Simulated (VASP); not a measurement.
Wanted: the native input for a VASP 6.6.1 run.

| Quantity | Value |
| --- | --- |
| Task | single point |
| Functional | PBE |
| Potentials or basis | VASP PAW PBE potentials, release 64 (Dy, Ti_sv) |
| Cutoff | 600 eV |
| k mesh | 5 × 5 × 5 |
| Occupations | gaussian, width 0.2 eV |
| Spin | no spin polarisation |
| Dipole correction | no |
| Further INCAR settings | ALGO = Normal; EDIFF = 1e-06; NBANDS = 33 |

The structure of Dy2Ti lies in POSCAR:

```
Dy2Ti
1.0
    0.0000000000      3.5795586081      3.5795586081
    3.5795586081      0.0000000000      3.5795586081
    3.5795586081      3.5795586081      0.0000000000
Dy Ti
2 1
Direct
    0.7500000000      0.7500000000      0.7500000000
    0.5000000000      0.5000000000      0.5000000000
    0.0000000000      0.0000000000      0.0000000000
```

The cell was generated, and may not be a known phase.

These files were run (other wordings do the same):

INCAR

```
ALGO = Normal
EDIFF = 1E-6
ENCUT = 600
GGA = PE
GGA_COMPAT = False
ISIF = 2
ISMEAR = 0
LASPH = True
LCHARG = True
LELF = True
LMAXMIX = 6
LREAL = False
LVHAR = True
LWAVE = False
NBANDS = 33
NELM = 200
PREC = Accurate
SIGMA = 0.2
```

KPOINTS

```
k-points
0
Gamma
  5 5 5
```

Potentials or basis: VASP PAW PBE potentials, release 64 (Dy, Ti_sv).

The run is started by

```bash
$ cat potpaw_PBE.64/Dy/POTCAR potpaw_PBE.64/Ti_sv/POTCAR > POTCAR
$ mpirun -np 1 vasp_std > vasp.out
```

It gave:

```
Pressure               : -2.6 GPa
Band gap on the k mesh : zero (bands 26 and 27 overlap by 0.06 eV)
```

Caveat: spin-orbit coupling is left out, which moves the levels of the heavy elements; semilocal functionals describe open f shells poorly, which spoils levels, moments and volumes.

Wall time 9 min on 1 thread of Intel Xeon 8481C (shared host), peak memory 0.27 GiB.
